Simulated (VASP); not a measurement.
Set up this calculation in VASP 6.6.1, as the native input.

- Task: relaxation of cell and atoms
- Functional: PBE
- Potentials or basis: VASP PAW PBE potentials, release 64 (Si, B, C)
- Cutoff: 600 eV
- k mesh: 4 × 4 × 3
- Occupations: gaussian, width 0.2 eV
- Spin: no spin polarisation
- Dipole correction: no
- Further INCAR settings: ALGO = Normal; EDIFF = 1e-07; IBRION = 2; EDIFFG = -0.08; NSW = 36; ISIF = 3

The structure of Si3B2C2 lies in POSCAR:

```
Si3B2C2
1.0
    4.0424908500      0.0000000000      0.0000000000
    0.0000000000      4.0424908500      0.0000000000
    0.0000000000      0.0000000000      5.4006340500
Si B C
3 2 2
Direct
    0.0000000000      0.5000000000      0.0000000000
    0.5000000000      0.0000000000      0.0000000000
    0.0000000000      0.0000000000      0.0000000000
    0.5000000000      0.5000000000      0.7536702800
    0.5000000000      0.5000000000      0.2463297200
    0.0000000000      0.0000000000      0.5000000000
    0.5000000000      0.5000000000      0.0000000000
```

The cell was generated, and may not be a known phase.

One way to write it, as run:

INCAR

```
PREC     = Accurate       # precision mode
ENCUT    = 600            # plane-wave cutoff, eV
EDIFF    = 1E-7           # SCF threshold, eV
ISMEAR   = 0              # smearing method
SIGMA    = 0.2            # smearing width, eV
LREAL    = False          # projectors in reciprocal space
LASPH    = True           # aspherical terms in the spheres
NELM     = 120            # most SCF steps
ALGO     = Normal         # electronic algorithm
ISIF     = 3              # what is computed and relaxed
LWAVE    = False          # write WAVECAR
LCHARG   = False          # write CHGCAR
GGA      = PE             # functional
IBRION   = 2              # ionic algorithm
NSW      = 36             # ionic steps
EDIFFG   = -0.08          # ionic threshold
GGA_COMPAT= False        
NELMIN   = 4
```

KPOINTS

```
regular mesh
0
Gamma
  4 4 3
```

Potentials or basis: VASP PAW PBE potentials, release 64 (Si, B, C).

Launch:

```bash
$ cat potpaw_PBE.64/Si/POTCAR potpaw_PBE.64/B/POTCAR potpaw_PBE.64/C/POTCAR > POTCAR
$ mpirun -np 1 vasp_std > vasp.out
```

Results of the run:

```json
{
  "Relaxed volume": "13.96 Å³/atom",
  "Relaxed cell": "a = 4.782 Å, b = 4.782 Å, c = 4.274 Å, α = 90.00°, β = 90.00°, γ = 90.00°",
  "Space group after relaxing (to 0.1 Å)": "P4/mmm (No. 123)",
  "Energy gained by relaxing": "1396.4 meV/atom",
  "Ionic steps": "14",
  "Pressure after relaxing": "-0.1 GPa",
  "Largest force after relaxing": "0.010 eV/Å",
  "Band gap on the k mesh": "zero (bands 13 and 14 overlap by 1.79 eV)"
}
```

Caveat: the k points lie up to 0.49 Å⁻¹ apart in the final cell, too coarse for converged energies and pressures of a metal; a cell axis changed by over 15 % at a fixed basis, so the end point is rough.

Wall time 3.7 min on 1 thread of Intel(R) Xeon(R) Processor (Emerald Rapids), on a shared host, peak memory 0.22 GiB.
